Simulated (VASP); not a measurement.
Input of a VASP 6.6.1 run:

INCAR

```
ALGO = Normal
EDIFF = 1E-6
ENCUT = 500
GGA = PS
GGA_COMPAT = F
ISIF = 2
ISMEAR = -1
LASPH = T
LCHARG = F
LORBIT = 11
LORBMOM = T
LREAL = F
LSORBIT = T
LWAVE = F
MAGMOM = 0 0 0 0 0 0
NBANDS = 32
NELM = 200
PREC = Accurate
SIGMA = 0.01
```

File KPOINTS:

```
k-points
0
Gamma
  10 10 10
```

POSCAR

```
PbSe
1.0
    3.0510908760      3.0510908760      0.0000000000
   -3.0510908760      3.0510908760      0.0000000000
    0.0000000000      3.0510908760      3.0510908760
Pb Se
1 1
Direct
    0.0000000000      0.0000000000      0.0000000000
    0.5000000000      0.5000000000      0.0000000000
```

Potentials or basis: VASP PAW PBE potentials, release 64 (Pb_d, Se).

Launch:

```bash
$ cat potpaw_PBE.64/Pb_d/POTCAR potpaw_PBE.64/Se/POTCAR > POTCAR
$ mpirun -np 1 vasp_ncl > vasp.out
```

Q: Predict the net moment.

A: 0.00 μB per cell.

Q: Predict the pressure.

A: -0.3 GPa.

Moments on the atoms (μB; x, y, z):
```
Pb  0.00 0.00 0.00
Se  0.00 0.00 0.00
```

Caveat: the PAW data sets were made with another functional, which shifts forces and pressure a little.

Time and hardware: the PBEsol single point with spin-orbit coupling behind this (2 atoms in its input) took 2.5 min (wall time) on one MPI rank of virtual AMD Turin. The host was shared with other jobs.
